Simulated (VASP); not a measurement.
Runs of VASP 6.6.1 on Re. The structure is that of space group P6_3/mmc (No. 194), or close to it. The cells are those of the table. 

```tsv
task	level	potentials or basis	spin	cell	k mesh	cutoff (eV)	gap on the mesh (eV)	pressure (GPa)
relaxation of cell and atoms	revPBE	VASP PAW PBE potentials, release 64 (Re)	off	relaxed from a = 2.766, b = 2.766, c = 8.939 Å, angles 90.0, 90.0, 120.0°, 4 atoms	11 × 11 × 3	600	-	0.0
single point	PBEsol	VASP PAW PBE potentials, release 64 (Re)	off	a = 2.729, b = 2.729, c = 8.818 Å, angles 90.0, 90.0, 120.0°, 4 atoms	11 × 11 × 3	600	none	9.8
single point	LDA	VASP PAW LDA potentials, release 64 (Re)	non-collinear, zero start, SOC	a = 2.766, b = 2.766, c = 8.939 Å, angles 90.0, 90.0, 120.0°, 4 atoms	8 × 8 × 3	520	-	-10.3
single point	revPBE	VASP PAW PBE potentials, release 64 (Re)	off	a = 2.781, b = 2.781, c = 8.995 Å, angles 90.0, 90.0, 120.0°, 4 atoms	11 × 11 × 3	520	none	(a)
single point	PBEsol	VASP PAW PBE potentials, release 64 (Re)	off	a = 2.821, b = 2.821, c = 9.114 Å, angles 90.0, 90.0, 120.0°, 4 atoms	11 × 11 × 3	600	none	-25.6
```

Alike in all rows: smearing fermi-dirac 0.05 eV.

Problem. Estimate the missing entries.

Solution. (a) -0.6.

Caveats: the PAW data sets were made with another functional, which shifts forces and pressure a little (at least some runs); spin-orbit coupling is left out, which moves the levels of the heavy elements (at least some runs); the cell stands under tension (at least some runs); the highest band is partly filled, so the run has too few bands (at least some runs); the cell stands under pressure (at least some runs).

A k mesh can miss the band edges, and rows without SOC leave out spin-orbit coupling on Re.

A gap of «none» marks levels without a gap at the run's occupations.

Wall times with 4 atoms in the input: PBEsol single point (2 runs), 31 to 32 s each; revPBE single point, 44 s; revPBE cell relaxation, 2.3 min; LDA single point with spin-orbit coupling, 3 min. They ran on one MPI rank of AMD EPYC 9R45 (Zen 5). Launch command of the longest: `mpirun -np 1 vasp_ncl > vasp.out`. The times give a sense of scale, and aren't a controlled comparison. The hosts were shared with other jobs.
